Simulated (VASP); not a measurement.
# SiC: single point with PBE+D3(BJ)

SiC, a slab with vacuum:

```
Si C
1.0
     3.09127    0.00000    0.00000
    -1.54564    2.67712    0.00000
     0.00000    0.00000   18.20000
Si C
1 1
Direct
  0.33333 0.66667 0.39635
  0.66667 0.33333 0.39602
```

```yaml
Program: VASP 6.6.1
Task: single point
Functional: PBE
Dispersion: D3(BJ)
Potentials_or_basis: VASP PAW PBE potentials, release 64 (Si, C)
Cutoff: 520 eV
k_mesh: 12 × 12 × 1
Occupations: gaussian, width 0.04 eV
Spin: no spin polarisation
```

The largest force is 0.033 eV/Å. The band gap on the k mesh is 2.55 eV (least direct gap 2.57 eV) and the dispersion energy per atom is -0.122 eV.

Forces on the atoms (eV/Å):
```
Si   0.000  0.000 -0.033
C    0.000  0.000  0.033
```

Levels at points of the mesh, in eV from the valence-band top:
```csv
k point,band 1,band 2,band 3,band 4,band 5,band 6,band 7,band 8
"(0.00, 0.00, 0.00)",-13.70,-3.78,-1.33,-1.33,3.07,4.74,5.09,6.02
"(0.50, 0.00, 0.00)",-10.74,-7.88,-2.85,-0.70,2.55,3.87,8.02,9.14
```

Wall time 90 s on 1 thread of AMD EPYC 7R43 64-Core Processor (Zen 3), with other jobs on the host, peak memory 0.25 GiB.
